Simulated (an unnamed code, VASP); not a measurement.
One calculation of CuAu, two programs

```
Cu Au
1.0
     2.76216    0.00000    0.00000
     0.00000    2.76216    0.00000
     0.00000    0.00000    3.62040
Cu Au
1 1
Direct
  0.50000 0.50000 0.50000
  0.00000 0.00000 0.00000
```

Change from the starting cell: volume scaled by 0.96, PAW files.

Alike in both runs: task electric field gradients; functional PBEsol; k mesh 13 × 13 × 10; occupations fermi-dirac, width 0.05 eV; no spin polarisation.

```csv
,VASP,unnamed code
version,VASP 6.6.1,unnamed code
potentials or method,"VASP PAW PBE potentials, release 64 (Cu_sv_GW, Au_sv_GW)","PAW with the unnamed code's default frozen-core files, scalar-relativistic"
plane-wave cutoff (eV),610,420
valence electrons in the cell,38,38
```

VASP gave:

| Property | Result |
| --- | --- |
| size of Vzz on the site where it differs most (V/Å²) | 73.1 |

Question: Estimate the unnamed code's values.

Answer: Size of Vzz on the site where it differs most (V/Å²): 59.1.

VASP's potentials were made for PBE, not for PBEsol.

Spin-orbit coupling is off throughout.

Cost of the runs:

|  | VASP | unnamed code |
| --- | --- | --- |
| wall time | not given | 6 s |
| run on | 1 core | 1 thread |
| processor | Intel Xeon 6975P-C (Granite Rapids) | Arm Neoverse V2 |
| launch command | `mpirun -np 1 vasp_std > vasp.out` | `dft run input.yaml --threads 1 --pin off --max-ram 3072MiB --backend cpu --events-out ev --progress --plain --runs-dir out` |

Each time is that of a single run on a host shared with other jobs, which can slow it. A time includes anything else that the run computed. The unnamed code was a development build.
